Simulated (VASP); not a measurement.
# ZnCu2SnS4 (I-42m) in VASP: a series of runs

The runs below take ZnCu2SnS4 through single point, with PBEsol.

All numbers are computed with VASP 6.6.1; they aren't measurements. Logs are shortened: lines on timing, memory, paths and dates and some standing lists are left out, and cuts for length are marked.

## Step 1: The cell of the first run

It takes space group I-42m (No. 121, tetragonal). Conventional cell: a = 5.397 Å, b = 5.397 Å, c = 10.791 Å, α = 90.00°, β = 90.00°, γ = 90.00°. Within 3.2 Å of Sn (site symmetry -42m) lie 4 S at 2.44 Å. Zn (site symmetry -42m) has 4 S at 2.34 Å within 3.1 Å. Within 3.0 Å of Cu (site symmetry -4) lie 4 S at 2.29 Å. S (site symmetry m) has 2 Cu at 2.29 Å and 1 Zn at 2.34 Å and 1 Sn at 2.44 Å within 3.0 Å.

## Step 2: Single point, PBEsol

File INCAR:

```
PREC = Accurate
ENCUT = 520
EDIFF = 1E-6
ISMEAR = -1
SIGMA = 0.05
LREAL = F
LASPH = T
NELM = 100
ALGO = Normal
ISIF = 2
LWAVE = F
LCHARG = F
GGA = PS
NBANDS = 46
```

File KPOINTS:

```
regular mesh
0
Gamma
  7 7 7
```

File POSCAR:

```
ZnCu2SnS4
1.0
   -2.6984915400      2.6984915400      5.3955884400
    2.6984915400     -2.6984915400      5.3955884400
    2.6984915400      2.6984915400     -5.3955884400
Sn Zn Cu S
1 1 2 4
Direct
    0.5000000000      0.5000000000      0.0000000000
    0.0000000000      0.0000000000      0.0000000000
    0.7500000000      0.2500000000      0.5000000000
    0.2500000000      0.7500000000      0.5000000000
    0.1087770700      0.1087770700      0.4840744100
    0.6247026600      0.6247026600      0.5159255900
    0.3752973400      0.8912229300      0.0000000000
    0.8912229300      0.3752973400      0.0000000000
```

Potentials or basis: VASP PAW PBE potentials, release 64 (Sn_d, Zn, Cu, S).

Run with:

```sh
$ cat potpaw_PBE.64/Sn_d/POTCAR potpaw_PBE.64/Zn/POTCAR potpaw_PBE.64/Cu/POTCAR potpaw_PBE.64/S/POTCAR > POTCAR
$ mpirun -np 1 vasp_std > vasp.out
```

OUTCAR:

```text
PREC = Accurate
   ENCUT = 520
   EDIFF = 1E-6
   ISMEAR = -1
   LREAL = F
   LASPH = T
   NELM = 100
   ISIF = 2
   GGA = PS

 ion  position               nearest neighbor table
   1  0.500  0.500  0.000-   5 2.44   8 2.44   7 2.44   6 2.44
   2  0.000  0.000  0.000-   5 2.34   7 2.34   8 2.34   6 2.34
   3  0.750  0.250  0.500-   6 2.29   8 2.29   7 2.29   5 2.29
   4  0.250  0.750  0.500-   6 2.29   7 2.29   8 2.29   5 2.29
   5  0.109  0.109  0.484-   3 2.29   4 2.29   2 2.34   1 2.44
   6  0.625  0.625  0.516-   3 2.29   4 2.29   2 2.34   1 2.44
   7  0.375  0.891  0.000-   3 2.29   4 2.29   2 2.34   1 2.44
   8  0.891  0.375  0.000-   4 2.29   3 2.29   2 2.34   1 2.44

  LATTYP: Found a body centered tetragonal cell.
 ALAT       =     5.3969830800
 C/A-ratio  =     1.9994831779

  Lattice vectors:

 A1 = (  -2.6984915400,   2.6984915400,   5.3955884400)
 A2 = (   2.6984915400,  -2.6984915400,   5.3955884400)
 A3 = (   2.6984915400,   2.6984915400,  -5.3955884400)

Analysis of symmetry for initial positions (statically):
=====================================================================
 Subroutine PRICEL returns:
 Original cell was already a primitive cell.

 Routine SETGRP: Setting up the symmetry group for a
 body centered tetragonal supercell.

 Subroutine GETGRP returns: Found  8 space group operations
 (whereof  8 operations were pure point group operations)
 out of a pool of 16 trial point group operations.

The static configuration has the point symmetry D_2d.

Analysis of symmetry for dynamics (positions and initial velocities):
=====================================================================
 Subroutine PRICEL returns:
 Original cell was already a primitive cell.

 Routine SETGRP: Setting up the symmetry group for a
 body centered tetragonal supercell.

 Subroutine GETGRP returns: Found  8 space group operations
 (whereof  8 operations were pure point group operations)
 out of a pool of 16 trial point group operations.

The dynamic configuration has the point symmetry D_2d.

 Subroutine INISYM returns: Found  8 space group operations
 (whereof  8 operations are pure point group operations),
 and found     1 'primitive' translations

----------------------------------------------------------------------------------------

                                     Primitive cell

  volume of cell :     157.1596

  direct lattice vectors                    reciprocal lattice vectors
    -2.698491540  2.698491540  5.395588440     0.000000000  0.185288704  0.092668298
     2.698491540 -2.698491540  5.395588440     0.185288704  0.000000000  0.092668298
     2.698491540  2.698491540 -5.395588440     0.185288704  0.185288704  0.000000000

  length of vectors
     6.608788678  6.608788678  6.608788678     0.207169779  0.207169779  0.262037798

  position of ions in fractional coordinates (direct lattice)
     0.500000000  0.500000000  0.000000000
     0.000000000  0.000000000  0.000000000
     0.750000000  0.250000000  0.500000000
     0.250000000  0.750000000  0.500000000
     0.108777070  0.108777070  0.484074410
     0.624702660  0.624702660  0.515925590
     0.375297340  0.891222930  0.000000000
     0.891222930  0.375297340  0.000000000

  ion indices of the primitive-cell ions
   primitive index   ion index
                 1           1
                 2           2
                 3           3
                 4           4
                 5           5
                 6           6
                 7           7
                 8           8

----------------------------------------------------------------------------------------

 KPOINTS: regular mesh

Automatic generation of k-mesh.
 Grid dimensions read from file:
 generate k-points for:    7    7    7

 Generating k-lattice:

  Cartesian coordinates                     Fractional coordinates (reciprocal lattice)
     0.000000000  0.026469815  0.013238328     0.142857143  0.000000000  0.000000000
     0.026469815  0.000000000  0.013238328     0.000000000  0.142857143  0.000000000
     0.026469815  0.026469815  0.000000000     0.000000000  0.000000000  0.142857143

  Length of vectors
     0.029595683  0.029595683  0.037433971

  Shift w.r.t. Gamma in fractional coordinates (k-lattice)
     0.000000000  0.000000000  0.000000000

 Subroutine IBZKPT returns following result:
 ===========================================

 Found     40 irreducible k-points:

 Following reciprocal coordinates:
            Coordinates               Weight
  0.000000  0.000000  0.000000      1.000000
  0.142857  0.000000 -0.000000      8.000000
  0.285714 -0.000000  0.000000      8.000000
  0.428571 -0.000000  0.000000      8.000000
  0.142857  0.142857 -0.000000      8.000000
  0.285714  0.142857  0.000000     16.000000
[... 16 lines left out ...]
 -0.142857  0.285714  0.142857      8.000000
 -0.428571  0.428571  0.142857      8.000000
 [... further k-points ...]
   k-points           NKPTS =     40   k-points in BZ     NKDIM =     40   number of bands    NBANDS=     46
   number of dos      NEDOS =    301   number of ions     NIONS =      8
   total plane-waves  NPLWV = 125000
   dimension x,y,z NGX =    50 NGY =   50 NGZ =   50
   dimension x,y,z NGXF=   100 NGYF=  100 NGZF=  100
   ions per type =               1   1   2   4
   NGX,Y,Z   is equivalent  to a cutoff of  12.58, 12.58, 12.58 a.u.
   NGXF,Y,Z  is equivalent  to a cutoff of  25.16, 25.16, 25.16 a.u.
 SYSTEM =  unknown system
   PREC   = accura    normal or accurate (medium, high low for compatibility)
   ISTART =      0    job   : 0-new  1-cont  2-samecut
   ICHARG =      2    charge: 1-file 2-atom 10-const
   ISPIN  =      1    spin polarized calculation?
   LNONCOLLINEAR =      F non collinear calculations
   LSORBIT =      F    spin-orbit coupling
   LASPH  =      T    aspherical Exc in radial PAW
   ENCUT  =  520.0 eV  38.22 Ry    6.18 a.u.  12.29 12.29 12.29*2*pi/ulx,y,z
   NELM   =    100;   NELMIN=  2; NELMDL= -5     # of ELM steps
   EDIFF  = 0.1E-05   stopping-criterion for ELM
   LREAL  =      F    real-space projection
   EDIFFG = 0.1E-04   stopping-criterion for IOM
   NSW    =      0    number of steps for IOM
   IBRION =     -1    ionic relax: 0-MD 1-quasi-New 2-CG
   NFREE  =      0    steps in history (QN), initial steepest desc. (CG)
   ISIF   =      2    stress and relaxation
   ISYM   =      2    0-nonsym 1-usesym 2-fastsym
   POTIM  = 0.5000    time-step for ionic-motion
   TEBEG  =    0.0;   TEEND  =   0.0 temperature during run
   PSTRESS=    0.0 pullay stress
   NELECT =      72.0000    total number of electrons
   NUPDOWN=      -1.0000    fix difference up-down
   EMIN   =  10.00;   EMAX   =-10.00  energy-range for DOS
   EFERMI =   0.00;   METHOD = LEGACY
   ISMEAR =    -1;   SIGMA  =   0.05  broadening in eV -4-tet -1-fermi 0-gaus
   EFERMI_NEDOS =   21; number of points for ismear=-14 and -15
   IALGO  =     38    algorithm
   IMIX   =      4    mixing-type and parameters
     AMIX     =   0.40;   BMIX     =  1.00
     AMIX_MAG =   1.60;   BMIX_MAG =  1.00
  volume/ion in A,a.u.               =      19.64       132.57
  Fermi-wavevector in a.u.,A,eV,Ry     =   1.262037  2.384904 21.670501  1.592737
  Thomas-Fermi vector in A             =   2.395465
   LORBIT       =      0    0 simple, 1 ext, 2 COOP (PROOUT), +10 PAW based schemes
   GGA     = PS    functional components
   LHFCALC =     F    Hartree Fock is set to
   AEXX    =    0.0000 exact exchange contribution
   IVDW    =     0    specifies the selected vdW correction
   LEPSILON=     F    determine dielectric tensor
   LRPA    =     F    only Hartree local field effects (RPA)
 non-spin polarized calculation
  energy-cutoff  :      520.00
  volume of cell :      157.16
 maximum number of plane-waves:      4249
 NGX is ok and might be reduce to    50
   NGX = 25   NGY = 25   NGZ = 25

 number of electron      71.9999986 magnetization

 Free energy of the ion-electron system (eV)
  ---------------------------------------------------
  ext. energy  EPLUGINS =         0.00000000
  ---------------------------------------------------
  free energy    TOTEN  =       -35.79545401 eV

  energy without entropy =      -35.79432982  energy(sigma->0) =      -35.79489191

 E-fermi :   5.1112     XC(G=0): -10.0960

 val. band max:        5.0582552691   @ k =   0.0000   0.0000   0.0000
 cond. band min:       5.6285803943   @ k =   0.4286   0.4286   0.0000
 fundamental gap:      0.5703251252
 Fermi energy:         5.1112246309

 k-point     1 :       0.0000    0.0000    0.0000
  band No.  band energies     occupation
      1     -17.2226      2.00000
      2     -17.2226      2.00000
      3     -17.2081      2.00000
      4     -17.1416      2.00000
      5     -17.1255      2.00000
      6      -9.6496      2.00000
[... 38 lines left out ...]
     45      10.0985      0.00000
     46      11.5574      0.00000

 k-point     2 :       0.1429    0.0000   -0.0000
  band No.  band energies     occupation
      1     -17.2227      2.00000
      2     -17.2226      2.00000
      3     -17.2083      2.00000
      4     -17.1416      2.00000
      5     -17.1254      2.00000
      6      -9.5774      2.00000
[... 38 lines left out ...]
     45      10.2583      0.00000
     46      11.0042      0.00000

 k-point     3 :       0.2857   -0.0000    0.0000
  band No.  band energies     occupation
      1     -17.2229      2.00000
      2     -17.2226      2.00000
      3     -17.2085      2.00000
      4     -17.1414      2.00000
      5     -17.1252      2.00000
      6      -9.3737      2.00000
[... 38 lines left out ...]
     45      10.7893      0.00000
     46      10.9634      0.00000

 k-point     4 :       0.4286   -0.0000    0.0000
  band No.  band energies     occupation
      1     -17.2231      2.00000
      2     -17.2226      2.00000
      3     -17.2087      2.00000
      4     -17.1413      2.00000
      5     -17.1249      2.00000
      6      -9.0960      2.00000
[... 920 lines left out ...]
     45      10.9235      0.00000
     46      11.2540      0.00000

 k-point    23 :      -0.1429    0.2857    0.1429
  band No.  band energies     occupation
      1     -17.2231      2.00000
      2     -17.2226      2.00000
      3     -17.2087      2.00000
      4     -17.1413      2.00000
      5     -17.1249      2.00000
      6      -9.1677      2.00000
[... 38 lines left out ...]
     45      10.6722      0.00000
     46      11.1418      0.00000

 k-point    24 :      -0.4286    0.4286    0.1429
  band No.  band energies     occupation
      1     -17.2232      2.00000
      2     -17.2227      2.00000
      3     -17.2091      2.00000
      4     -17.1412      2.00000
      5     -17.1245      2.00000
      6      -8.8736      2.00000
[... 38 lines left out ...]
     45      10.6632      0.00000
     46      10.8937      0.00000

 [... further k-points ...]
[... 5 lines left out ...]
  --------------------------------------------------------------------------------------
  -------------------------------------------------------------------------------------
  Total       -0.7106134     -0.7106134     -0.5188775      0.0000000     -0.0000000      0.0000000
  in kB       -7.2444101     -7.2444101     -5.2897421      0.0000000     -0.0000000      0.0000000
  external PRESSURE =      -6.5928541 kB  Pullay stress =       0.0000000 kB

 VOLUME and BASIS-vectors are now :
 -----------------------------------------------------------------------------
  energy-cutoff  :      520.00
  volume of cell :      157.16
      direct lattice vectors                 reciprocal lattice vectors
    -2.698491540  2.698491540  5.395588440     0.000000000  0.185288704  0.092668298
     2.698491540 -2.698491540  5.395588440     0.185288704  0.000000000  0.092668298
     2.698491540  2.698491540 -5.395588440     0.185288704  0.185288704  0.000000000

 POSITION                                       TOTAL-FORCE (eV/Angst)
 -----------------------------------------------------------------------------------
      0.00000      0.00000      5.39559         0.000000     -0.000000     -0.000000
      0.00000      0.00000      0.00000         0.000000     -0.000000      0.000000
     -0.00000      2.69849      2.69779         0.000000     -0.000000     -0.000000
      2.69849     -0.00000      2.69779         0.000000      0.000000      0.000000
      1.30627      1.30627     -1.43803        -0.048706     -0.048706     -0.151842
      1.39222      1.39222      3.95755         0.048706      0.048706     -0.151842
      1.39222     -1.39222      6.83362         0.048706     -0.048706      0.151842
     -1.39222      1.39222      6.83362        -0.048706      0.048706      0.151842
 -----------------------------------------------------------------------------------
    total drift:                               -0.000006     -0.000006     -0.000001

  FREE ENERGIE OF THE ION-ELECTRON SYSTEM (eV)
  ---------------------------------------------------
  free  energy   TOTEN  =       -35.7954540098 eV

  energy  without entropy=      -35.7943298181  energy(sigma->0) =      -35.79489191
```

Wall time 17 min (1 thread of Intel Xeon 8259CL, shared host); peak memory 0.54 GiB.

What came out:

```yaml
Free_energy: -35.7955 eV
Pressure: -0.7 GPa
Largest_force: 0.167 eV/Å
```

Forces in eV/Å, atoms in the order of the input:
```
Sn   0.000  0.000  0.000
Zn   0.000  0.000  0.000
Cu   0.000  0.000  0.000
Cu   0.000  0.000  0.000
S   -0.049 -0.049 -0.152
S    0.049  0.049 -0.152
S    0.049 -0.049  0.152
S   -0.049  0.049  0.152
```

Caveat: the PAW data sets were made with another functional, which shifts forces and pressure a little; spin-orbit coupling is left out, which moves the levels of the heavy elements.

## Step 3: Single point, PBEsol

This run uses another cell than the first one, of 19.25 Å³/atom.

File INCAR:

```
ALGO = Normal
EDIFF = 1E-6
ENCUT = 520
GGA = PS
ISIF = 2
ISMEAR = -1
LASPH = True
LCHARG = False
LREAL = False
LWAVE = False
NBANDS = 46
NELM = 80
PREC = Accurate
SIGMA = 0.05
```

File KPOINTS:

```
k-points
0
Gamma
  6 6 6
```

Changes to POSCAR since step 2:

```diff
@@ -2,5 +2,5 @@
 1.0
-   -2.6984915400      2.6984915400      5.3955884400
-    2.6984915400     -2.6984915400      5.3955884400
-    2.6984915400      2.6984915400     -5.3955884400
+   -2.6715066246      2.6715066246      5.3955884400
+    2.6715066246     -2.6715066246      5.3955884400
+    2.6715066246      2.6715066246     -5.3955884400
 Sn Zn Cu S
```

Potentials or basis: VASP PAW PBE potentials, release 64 (Sn_d, Zn, Cu, S).

Run with:

```sh
$ cat potpaw_PBE.64/Sn_d/POTCAR potpaw_PBE.64/Zn/POTCAR potpaw_PBE.64/Cu/POTCAR potpaw_PBE.64/S/POTCAR > POTCAR
$ mpirun -np 1 vasp_std > vasp.out
```

It took 3.7 min on 1 thread of Intel Xeon 6975P-C (Granite Rapids), shared host; peak memory 0.48 GiB.

Results (log left out):

```
Free energy   : -35.7916 eV
Pressure      : 1.0 GPa
Largest force : 0.198 eV/Å
```

Forces on the atoms (eV/Å):
```
Sn   0.000  0.000  0.000
Zn   0.000  0.000  0.000
Cu   0.000  0.000  0.000
Cu   0.000  0.000  0.000
S   -0.081 -0.081 -0.162
S    0.081  0.081 -0.162
S    0.081 -0.081  0.162
S   -0.081  0.081  0.162
```

Stress tensor (GPa, compression positive):
```
1.04 0.00 0.00
0.00 1.04 0.00
0.00 0.00 0.84
```

Levels at points of the mesh, in eV from the Fermi level:
| k point | band 34 | band 35 | band 36 | band 37 | band 38 | band 39 |
| --- | --- | --- | --- | --- | --- | --- |
| (0.00, 0.00, 0.00) | -0.27 | -0.10 | -0.10 | 0.01 | 1.71 | 2.98 |
| (0.50, 0.00, 0.00) | -1.35 | -1.02 | -0.94 | 1.61 | 2.97 | 3.32 |
| (0.50, 0.50, 0.00) | -0.69 | -0.64 | -0.55 | 0.43 | 2.49 | 2.58 |
| (0.50, 0.50, 0.50) | -1.50 | -0.81 | -0.81 | 1.14 | 1.70 | 1.70 |

Caveat: the PAW data sets were made with another functional, which shifts forces and pressure a little; spin-orbit coupling is left out, which moves the levels of the heavy elements.

## Step 4: Single point, PBEsol

Changes to INCAR since step 3:

```diff
@@ -1,3 +1,3 @@
 ALGO = Normal
-EDIFF = 1E-6
+EDIFF = 1E-7
 ENCUT = 520
```

KPOINTS is that of step 3.

Changes to POSCAR since step 3:

```diff
@@ -2,5 +2,5 @@
 1.0
-   -2.6715066246      2.6715066246      5.3955884400
-    2.6715066246     -2.6715066246      5.3955884400
-    2.6715066246      2.6715066246     -5.3955884400
+   -2.6984915400      2.6984915400      5.3955884400
+    2.6984915400     -2.6984915400      5.3955884400
+    2.6984915400      2.6984915400     -5.3955884400
 Sn Zn Cu S
```

Run with:

```sh
$ cat potpaw_PBE.64/Sn_d/POTCAR potpaw_PBE.64/Zn/POTCAR potpaw_PBE.64/Cu/POTCAR potpaw_PBE.64/S/POTCAR > POTCAR
$ mpirun -np 1 vasp_std > vasp.out
```

Wall time 3.7 min (1 thread of Intel Xeon 6975P-C (Granite Rapids), shared host); peak memory 0.47 GiB.

The run converged. Its results:

```
Free energy   : -35.7950 eV
Pressure      : -0.7 GPa
Largest force : 0.167 eV/Å
```

Forces on the atoms (eV/Å):
```
Sn   0.000  0.000  0.000
Zn   0.000  0.000  0.000
Cu   0.000  0.000  0.000
Cu   0.000  0.000  0.000
S   -0.049 -0.049 -0.152
S    0.049  0.049 -0.152
S    0.049 -0.049  0.152
S   -0.049  0.049  0.152
```

Stress tensor (GPa, compression positive):
```
-0.72  0.00  0.00
 0.00 -0.72  0.00
 0.00  0.00 -0.52
```

Levels at points of the mesh, in eV from the Fermi level:
```
           k point  band 34  band 35  band 36  band 37  band 38  band 39
(0.00, 0.00, 0.00)    -0.22    -0.08    -0.08    -0.04     1.72     2.95
(0.50, 0.00, 0.00)    -1.27    -0.97    -0.89     1.55     3.00     3.34
(0.50, 0.50, 0.00)    -0.62    -0.60    -0.51     0.38     2.42     2.62
(0.50, 0.50, 0.50)    -1.42    -0.75    -0.75     1.12     1.77     1.77
```

Caveat: the PAW data sets were made with another functional, which shifts forces and pressure a little; spin-orbit coupling is left out, which moves the levels of the heavy elements.

## Step 5: Single point, PBEsol

This run uses another cell than the first one, of 20.04 Å³/atom.

File INCAR:

```
  ALGO = Normal
  EDIFF = 1E-6
  ENCUT = 520
  GGA = PS
  ISIF = 2
  ISMEAR = -1
  LASPH = T
  LCHARG = T
  LELF = T
  LREAL = F
  LVHAR = T
  LWAVE = F
  NBANDS = 46
  NELM = 100
  PREC = Accurate
  SIGMA = 0.05
```

KPOINTS is that of step 4.

Changes to POSCAR since step 4:

```diff
@@ -2,5 +2,5 @@
 1.0
-   -2.6984915400      2.6984915400      5.3955884400
-    2.6984915400     -2.6984915400      5.3955884400
-    2.6984915400      2.6984915400     -5.3955884400
+   -2.7254764554      2.7254764554      5.3955884400
+    2.7254764554     -2.7254764554      5.3955884400
+    2.7254764554      2.7254764554     -5.3955884400
 Sn Zn Cu S
```

Run with:

```sh
$ cat potpaw_PBE.64/Sn_d/POTCAR potpaw_PBE.64/Zn/POTCAR potpaw_PBE.64/Cu/POTCAR potpaw_PBE.64/S/POTCAR > POTCAR
$ mpirun -np 1 vasp_std > vasp.out
```

Run time: 3.7 min. Hardware: 1 thread of Intel Xeon 6975P-C (Granite Rapids), shared host; peak memory 0.48 GiB.

It converged, with:

```
Free energy            : -35.7653 eV
Pressure               : -2.1 GPa
Largest force          : 0.145 eV/Å
Band gap on the k mesh : zero (filled and empty bands touch)
```

Forces on the atoms (eV/Å):
```
Sn   0.000  0.000  0.000
Zn   0.000  0.000  0.000
Cu   0.000  0.000  0.000
Cu   0.000  0.000  0.000
S   -0.020 -0.020 -0.142
S    0.020  0.020 -0.142
S    0.020 -0.020  0.142
S   -0.020  0.020  0.142
```

Stress tensor (GPa, compression positive):
```
-2.33  0.00  0.00
 0.00 -2.33  0.00
 0.00  0.00 -1.74
```

Levels at points of the mesh, in eV from the Fermi level:
```tsv
k point	band 32	band 33	band 34	band 35	band 36	band 37	band 38	band 39	band 40	band 41
(0.00, 0.00, 0.00)	-1.76	-1.68	-0.18	-0.09	-0.07	-0.07	1.73	2.91	3.52	3.52
(0.50, 0.00, 0.00)	-1.44	-1.27	-1.20	-0.92	-0.84	1.48	3.01	3.35	3.68	3.90
(0.50, 0.50, 0.00)	-1.43	-1.43	-0.57	-0.55	-0.48	0.33	2.34	2.64	4.00	4.21
(0.50, 0.50, 0.50)	-1.82	-1.45	-1.35	-0.71	-0.71	1.09	1.82	1.82	1.93	2.98
```

Caveat: the PAW data sets were made with another functional, which shifts forces and pressure a little; spin-orbit coupling is left out, which moves the levels of the heavy elements.

[end of part 1 of 2]
